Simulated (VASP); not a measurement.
Wanted: the native input for a VASP 6.6.1 run.

| Item | Value |
| --- | --- |
| Task | single point |
| Functional | PBE |
| Potentials or basis | VASP PAW PBE potentials, release 64 (In_d, Sb, O) |
| Cutoff | 520 eV |
| k mesh | 12 × 12 × 10 |
| Occupations | gaussian, width 0.1 eV |
| Spin | no spin polarisation |
| Dipole correction | no |
| Further INCAR settings | ALGO = Normal; EDIFF = 1e-07; NBANDS = 19 |

The structure of InSbO lies in POSCAR:

```
InSbO
1.0
    3.8814732410      0.0000000000      0.0000000000
   -1.9407366205      3.3614544308      0.0000000000
    0.0000000000      0.0000000000      5.3571460597
In Sb O
1 1 1
Direct
    0.0000000000      0.0000000000      0.0000000000
    0.3333333333      0.6666666667      0.5000000000
    0.6666666667      0.3333333333      0.5000000000
```

The cell was generated, and may not be a known phase.

The input as run:

INCAR

```
SYSTEM = InSbO
ALGO = Normal ; EDIFF = 1E-7
ENCUT = 520 ; GGA = PE
ISIF = 2 ; ISMEAR = 0
LASPH = .TRUE. ; LCHARG = .FALSE.
LREAL = .FALSE. ; LWAVE = .FALSE.
NBANDS = 19 ; NELM = 80
PREC = Accurate ; SIGMA = 0.1
```

KPOINTS

```
k-points
0
G
  12 12 10
  0 0 0
```

Potentials or basis: VASP PAW PBE potentials, release 64 (In_d, Sb, O).

Command:

```console
$ cat potpaw_PBE.64/In_d/POTCAR potpaw_PBE.64/Sb/POTCAR potpaw_PBE.64/O/POTCAR > POTCAR
$ mpirun -np 1 vasp_std > vasp.out
```

Results of the run:

* Pressure: -0.3 GPa
* Band gap on the k mesh: zero (bands 12 and 13 overlap by 3.04 eV)

Caveat: spin-orbit coupling is left out, which moves the levels of the heavy elements.

Run time: 68 s on 1 thread of Intel(R) Xeon(R) 6975P-C (Granite Rapids), with other jobs on the host, peak memory 0.3 GiB.
